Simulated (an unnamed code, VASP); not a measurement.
# One calculation of Hf4H3, two programs

File INCAR:

```
SYSTEM = Hf4H3
PREC = Accurate
ENCUT = 600
EDIFF = 1E-7
ISMEAR = 0
SIGMA = 0.1
LREAL = .False.
LASPH = .True.
NELM = 80
ALGO = Normal
ISIF = 3
LWAVE = .False.
LCHARG = .False.
GGA = PE
IBRION = 2
NSW = 100
EDIFFG = -0.01
```

KPOINTS

```
Automatic mesh
0
Gamma
  8 8 8
  0 0 0
```

File POSCAR:

```
Hf4H3
1.0
    4.5958159140      0.0000000000      0.0000000000
    0.0000000000      4.5958159140      0.0000000000
    0.0000000000      0.0000000000      4.6979243865
Hf H
4 3
Direct
    0.2557894298      0.2557894298      0.2605334680
    0.7442105702      0.7442105702      0.2605334680
    0.7442105702      0.2557894298      0.7394665320
    0.2557894298      0.7442105702      0.7394665320
    0.0000000000      0.0000000000      0.0000000000
    0.0000000000      0.0000000000      0.5000000000
    0.5000000000      0.5000000000      0.0000000000
```

Input for the unnamed code:

```yaml
crystal:
  lattice:
    - [4.595815914, 0.0, 0.0]
    - [0.0, 4.595815914, 0.0]
    - [0.0, 0.0, 4.6979243865]
  atoms:
    - { symbol: Hf, position: [0.2557894298, 0.2557894298, 0.260533468] }
    - { symbol: Hf, position: [0.7442105702, 0.7442105702, 0.260533468] }
    - { symbol: Hf, position: [0.7442105702, 0.2557894298, 0.739466532] }
    - { symbol: Hf, position: [0.2557894298, 0.7442105702, 0.739466532] }
    - { symbol: H, position: [0.0, 0.0, 0.0] }
    - { symbol: H, position: [0.0, 0.0, 0.5] }
    - { symbol: H, position: [0.5, 0.5, 0.0] }
basis:
  ecutwfc: 420
kpoints:
  mp_grid: { grid: [8, 8, 8] }
hamiltonian:
  xc: pbe
scf:
  occupations: { method: gaussian, width: 0.1 }
output:
  forces: true
  stress: true
  eigenvalues: true
relax:
  adjacent_minimum: "off"
  f_tol: 0.01
  max_steps: 80
  cell: { stress_tol: 0.05 }
```

Change from the starting cell: species swapped into the Ti4H3 type (P-42m, No. 111).

Alike in both runs: task relaxation of cell and atoms; functional PBE; k mesh 8 × 8 × 8; occupations gaussian, width 0.1 eV; no spin polarisation.

```csv
,VASP,unnamed code
version,VASP 6.6.1,unnamed code
potentials or method,"VASP PAW PBE potentials, release 64 (Hf_pv, H)","scalar-relativistic, plane waves, PAW"
plane-wave cutoff (eV),600,420
valence electrons in the cell,43,107
```

|  | VASP | unnamed code | unnamed code less VASP |
| --- | --- | --- | --- |
| gap on the k mesh at the Fermi level, each at its own relaxed structure (eV) | none | none | - |
| relaxed volume (Å³/atom) | 14.09 | 14.16 | +0.067 |
| relaxed length of the cell vector where the two differ most in proportion (Å) | 4.589 | 4.597 | +0.0084 |

A gap of «none» marks a metal or a gap that the smearing closes. VASP's potentials hold 43 valence electrons a cell and the unnamed code's 107, so a difference there can come from the potentials and not from the codes. The unnamed code's warnings: eigensolver not converged, forces off the residual converged image.

Spin-orbit coupling is off throughout.

Cost of the runs:

|  | unnamed code | VASP |
| --- | --- | --- |
| wall time | 229 s | not given |
| run on | 1 thread | 1 core |
| processor | Arm Neoverse V2 | Intel Xeon Platinum 8488C (Sapphire Rapids) |
| launch command | `dft run input.yaml --threads 1 --pin off --max-ram 2560MiB --backend cpu --events-out ev --progress --plain --runs-dir out` | `mpirun -np 1 vasp_std > vasp.out` |

Each time is that of a single run on a shared host, so it is rough. The unnamed code's time covers its whole relaxation, of 4 steps. The unnamed code was a development build.
